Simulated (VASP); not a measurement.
# Ga2PtS4 in VASP: further runs

The runs below take Ga2PtS4 through single point, with PBE.

Everything below comes from runs of VASP 6.6.1. Logs are shortened: lines on timing, memory, paths and dates and some standing lists are left out, and cuts for length are marked.

### 1 The cell of the first run

The structure is tetragonal, space group I4/mmm (No. 139). Conventional cell: a = 4.826 Å, b = 4.826 Å, c = 10.797 Å, α = 90.00°, β = 90.00°, γ = 90.00°. Ga (site symmetry 4mm) has 8 S at 2.58 to 3.01 Å within 3.4 Å. Pt (site symmetry 4/mmm) has 4 S at 2.41 Å within 3.2 Å. Within 3.2 Å of S (site symmetry mmm) lie 2 Pt at 2.41 Å and 2 S at 2.70 Å and 4 Ga at 3.01 Å. Within 3.7 Å of S (site symmetry -4m2) lie 4 Ga at 2.58 Å and 6 S at 2.70 to 3.41 Å and 4 Pt at 3.62 Å.

The cell was generated, and may not be a known phase.

### 2 Single point, PBE

INCAR reads:

```
PREC     = Accurate       # precision mode
ENCUT    = 500            # plane-wave cutoff, eV
EDIFF    = 1E-6           # SCF threshold, eV
ISMEAR   = 0              # smearing method
SIGMA    = 0.15           # smearing width, eV
LREAL    = False          # projectors in reciprocal space
LASPH    = True           # aspherical terms in the spheres
NELM     = 120            # most SCF steps
ALGO     = Normal         # electronic algorithm
ISIF     = 2              # what is computed and relaxed
LWAVE    = False          # write WAVECAR
LCHARG   = False          # write CHGCAR
GGA      = PE             # functional
NBANDS   = 39             # bands
GGA_COMPAT= False
```

KPOINTS reads:

```
Automatic mesh
0
Gamma
  4 4 4
```

POSCAR reads:

```
Ga2PtS4
1.0
   -2.4131649904      2.4131649904      5.3986532205
    2.4131649904     -2.4131649904      5.3986532205
    2.4131649904      2.4131649904     -5.3986532205
Ga Pt S
2 1 4
Direct
    0.3339132221      0.3339132221      0.0000000000
    0.6660867779      0.6660867779      0.0000000000
    0.0000000000      0.0000000000      0.0000000000
    0.5000000000      0.0000000000      0.5000000000
    0.0000000000      0.5000000000      0.5000000000
    0.7500000000      0.2500000000      0.5000000000
    0.2500000000      0.7500000000      0.5000000000
```

Potentials or basis: VASP PAW PBE potentials, release 64 (Ga_d, Pt, S).

Command:

```console
$ cat potpaw_PBE.64/Ga_d/POTCAR potpaw_PBE.64/Pt/POTCAR potpaw_PBE.64/S/POTCAR > POTCAR
$ mpirun -np 1 vasp_std > vasp.out
```

OUTCAR:

```text
PREC = Accurate
   ENCUT = 500
   EDIFF = 1E-6
   ISMEAR = 0
   LREAL = False
   LASPH = True
   NELM = 120
   ISIF = 2
   GGA = PE

 ion  position               nearest neighbor table
   1  0.334  0.334  0.000-   6 2.58   7 2.58   7 2.58   6 2.58
   2  0.666  0.666  0.000-   7 2.58   6 2.58   6 2.58   7 2.58
   3  0.000  0.000  0.000-   4 2.41   5 2.41   5 2.41   4 2.41
   4  0.500  0.000  0.500-   3 2.41   3 2.41   7 2.70   6 2.70
   5  0.000  0.500  0.500-   3 2.41   3 2.41   7 2.70   6 2.70
   6  0.750  0.250  0.500-   1 2.58   2 2.58   1 2.58   2 2.58   4 2.70   5 2.70
   7  0.250  0.750  0.500-   1 2.58   2 2.58   1 2.58   2 2.58   4 2.70   5 2.70

  LATTYP: Found a body centered tetragonal cell.
 ALAT       =     4.8263299808
 C/A-ratio  =     2.2371670574

  Lattice vectors:

 A1 = (  -2.4131649904,   2.4131649904,   5.3986532205)
 A2 = (   2.4131649904,  -2.4131649904,   5.3986532205)
 A3 = (   2.4131649904,   2.4131649904,  -5.3986532205)

Analysis of symmetry for initial positions (statically):
=====================================================================
 Subroutine PRICEL returns:
 Original cell was already a primitive cell.

 Routine SETGRP: Setting up the symmetry group for a
 body centered tetragonal supercell.

 Subroutine GETGRP returns: Found 16 space group operations
 (whereof 16 operations were pure point group operations)
 out of a pool of 16 trial point group operations.

The static configuration has the point symmetry D_4h.

Analysis of symmetry for dynamics (positions and initial velocities):
=====================================================================
 Subroutine PRICEL returns:
 Original cell was already a primitive cell.

 Routine SETGRP: Setting up the symmetry group for a
 body centered tetragonal supercell.

 Subroutine GETGRP returns: Found 16 space group operations
 (whereof 16 operations were pure point group operations)
 out of a pool of 16 trial point group operations.

The dynamic configuration has the point symmetry D_4h.

 Subroutine INISYM returns: Found 16 space group operations
 (whereof 16 operations are pure point group operations),
 and found     1 'primitive' translations

----------------------------------------------------------------------------------------

[... 91 lines left out ...]
   LREAL  =      F    real-space projection
   EDIFFG = 0.1E-04   stopping-criterion for IOM
   NSW    =      0    number of steps for IOM
   IBRION =     -1    ionic relax: 0-MD 1-quasi-New 2-CG
   NFREE  =      0    steps in history (QN), initial steepest desc. (CG)
   ISIF   =      2    stress and relaxation
   ISYM   =      2    0-nonsym 1-usesym 2-fastsym
   POTIM  = 0.5000    time-step for ionic-motion
   TEBEG  =    0.0;   TEEND  =   0.0 temperature during run
   PSTRESS=    0.0 pullay stress
   NELECT =      60.0000    total number of electrons
   NUPDOWN=      -1.0000    fix difference up-down
   EMIN   =  10.00;   EMAX   =-10.00  energy-range for DOS
   EFERMI =   0.00;   METHOD = LEGACY
   ISMEAR =     0;   SIGMA  =   0.15  broadening in eV -4-tet -1-fermi 0-gaus
   EFERMI_NEDOS =   21; number of points for ismear=-14 and -15
   IALGO  =     38    algorithm
   IMIX   =      4    mixing-type and parameters
     AMIX     =   0.40;   BMIX     =  1.00
     AMIX_MAG =   1.60;   BMIX_MAG =  1.00
  volume/ion in A,a.u.               =      17.96       121.23
  Fermi-wavevector in a.u.,A,eV,Ry     =   1.279240  2.417413 22.265328  1.636455
  Thomas-Fermi vector in A             =   2.411737
   LORBIT       =      0    0 simple, 1 ext, 2 COOP (PROOUT), +10 PAW based schemes
   GGA     = PE    functional components
   LHFCALC =     F    Hartree Fock is set to
   AEXX    =    0.0000 exact exchange contribution
   IVDW    =     0    specifies the selected vdW correction
   LEPSILON=     F    determine dielectric tensor
   LRPA    =     F    only Hartree local field effects (RPA)
 non-spin polarized calculation
 Gauss-broadening in eV      SIGMA  =   0.15
  energy-cutoff  :      500.00
  volume of cell :      125.75
 maximum number of plane-waves:      3219
 NGX is ok and might be reduce to    48
   NGX = 23   NGY = 23   NGZ = 23

 number of electron      60.0000004 magnetization

 Free energy of the ion-electron system (eV)
  ---------------------------------------------------
  ext. energy  EPLUGINS =         0.00000000
  ---------------------------------------------------
  free energy    TOTEN  =       -27.88272616 eV

  energy without entropy =      -27.85473940  energy(sigma->0) =      -27.86873278

 E-fermi :   6.3746     XC(G=0): -10.8412

 val. band max:        6.1713287744   @ k =   0.2500   0.0000  -0.0000
 cond. band min:       6.4090189764   @ k =   0.5000   0.5000   0.2500
 fundamental gap:      0.2376902020
 Fermi energy:         6.3746453451

 k-point     1 :       0.0000    0.0000    0.0000
  band No.  band energies     occupation
      1      -8.9093      2.00000
      2      -8.7432      2.00000
      3      -8.5417      2.00000
      4      -8.5097      2.00000
      5      -8.5097      2.00000
      6      -8.5022      2.00000
[... 535 lines left out ...]
     38      10.2461      0.00000
     39      11.9439      0.00000

------------------------ aborting loop because EDIFF is reached ----------------------------------------

  FORCE on cell =-STRESS in cart. coord.  units (eV):
  Direction    XX          YY          ZZ          XY          YZ          ZX
  --------------------------------------------------------------------------------------
  -------------------------------------------------------------------------------------
  Total       -0.1421701     -0.1421701     -0.0821637      0.0000000      0.0000000      0.0000000
  in kB       -1.8113374     -1.8113374     -1.0468182      0.0000000      0.0000000      0.0000000
  external PRESSURE =      -1.5564977 kB  Pullay stress =       0.0000000 kB

 VOLUME and BASIS-vectors are now :
 -----------------------------------------------------------------------------
  energy-cutoff  :      500.00
  volume of cell :      125.75
      direct lattice vectors                 reciprocal lattice vectors
    -2.413164990  2.413164990  5.398653220     0.000000000  0.207196774  0.092615691
     2.413164990 -2.413164990  5.398653220     0.207196774  0.000000000  0.092615691
     2.413164990  2.413164990 -5.398653220     0.207196774  0.207196774  0.000000000

 POSITION                                       TOTAL-FORCE (eV/Angst)
 -----------------------------------------------------------------------------------
      0.00000      0.00000      3.60536        -0.000000     -0.000000     -0.045259
      0.00000      0.00000      7.19194        -0.000000     -0.000000      0.045259
      0.00000      0.00000      0.00000         0.000000      0.000000      0.000000
      0.00000      2.41316      0.00000         0.000000      0.000000      0.000000
      2.41316      0.00000      0.00000         0.000000      0.000000      0.000000
      0.00000      2.41316      2.69933         0.000000      0.000000      0.000000
      2.41316      0.00000      2.69933         0.000000      0.000000      0.000000
 -----------------------------------------------------------------------------------
    total drift:                                0.000000     -0.000000      0.000000

  FREE ENERGIE OF THE ION-ELECTRON SYSTEM (eV)
  ---------------------------------------------------
  free  energy   TOTEN  =       -27.8827261587 eV

  energy  without entropy=      -27.8547393977  energy(sigma->0) =      -27.86873278
```

OSZICAR:

```text
N       E                     dE             d eps       ncg     rms          rms(c)
DAV:   1     0.559405206403E+03    0.55941E+03   -0.25826E+04  1138   0.201E+03
DAV:   2     0.591727329347E+02   -0.50023E+03   -0.47713E+03  1092   0.583E+02
DAV:   3    -0.234830340883E+02   -0.82656E+02   -0.79162E+02  1216   0.156E+02
DAV:   4    -0.285433471300E+02   -0.50603E+01   -0.49772E+01  1270   0.417E+01
DAV:   5    -0.287173649447E+02   -0.17402E+00   -0.17362E+00  1245   0.761E+00    0.187E+01
DAV:   6    -0.281409236507E+02    0.57644E+00   -0.72681E+00  1234   0.191E+01    0.128E+01
DAV:   7    -0.279088440102E+02    0.23208E+00   -0.18471E+00  1291   0.938E+00    0.587E+00
DAV:   8    -0.278886506572E+02    0.20193E-01   -0.19151E-01  1218   0.242E+00    0.146E+00
DAV:   9    -0.278829142025E+02    0.57365E-02   -0.53608E-02  1200   0.134E+00    0.213E-01
DAV:  10    -0.278826675569E+02    0.24665E-03   -0.39931E-03  1186   0.397E-01    0.843E-02
DAV:  11    -0.278827166445E+02   -0.49088E-04   -0.48142E-04  1336   0.109E-01    0.490E-02
DAV:  12    -0.278827217394E+02   -0.50949E-05   -0.62190E-05  1304   0.529E-02    0.195E-02
DAV:  13    -0.278827261146E+02   -0.43752E-05   -0.88153E-06  1188   0.237E-02    0.363E-03
DAV:  14    -0.278827261587E+02   -0.44040E-07   -0.56161E-07   724   0.469E-03
   1 F= -.27882726E+02 E0= -.27868733E+02  d E =-.279868E-01
```

Wall time 97 s (1 thread of Intel Xeon 8481C, shared host); peak memory 0.34 GiB.

What came out:

```
Free energy            : -27.8827 eV
Pressure               : -0.2 GPa
Largest force          : 0.045 eV/Å
Band gap on the k mesh : zero (bands 30 and 31 overlap by 2.43 eV)
```

Forces in eV/Å, atoms in the order of the input:
```
Ga   0.000  0.000 -0.045
Ga   0.000  0.000  0.045
Pt   0.000  0.000  0.000
S    0.000  0.000  0.000
S    0.000  0.000  0.000
S    0.000  0.000  0.000
S    0.000  0.000  0.000
```

Stress tensor (GPa, compression positive):
```
-0.18  0.00  0.00
 0.00 -0.18  0.00
 0.00  0.00 -0.10
```

Levels at points of the mesh, in eV from the Fermi level:
```csv
k point,band 26,band 27,band 28,band 29,band 30,band 31,band 32,band 33,band 34,band 35
"(0.00, 0.00, 0.00)",-2.09,-2.09,-1.83,-1.65,-1.00,-0.88,-0.88,0.28,1.77,3.50
"(0.50, 0.00, 0.00)",-2.16,-1.37,-0.77,-0.54,0.05,0.68,0.92,1.11,3.66,4.04
"(0.50, 0.50, 0.00)",-1.27,-1.15,-0.66,-0.42,-0.35,2.33,2.45,3.18,3.99,4.03
"(0.50, 0.50, 0.50)",-2.25,-2.25,-1.75,-1.75,-1.70,-1.55,-0.76,1.22,2.07,2.36
```

Caveat: spin-orbit coupling is left out, which moves the levels of the heavy elements.

(Continued in part 2 of 2.)

The gap in the log of VASP goes by the Fermi energy; the results here count the filled bands.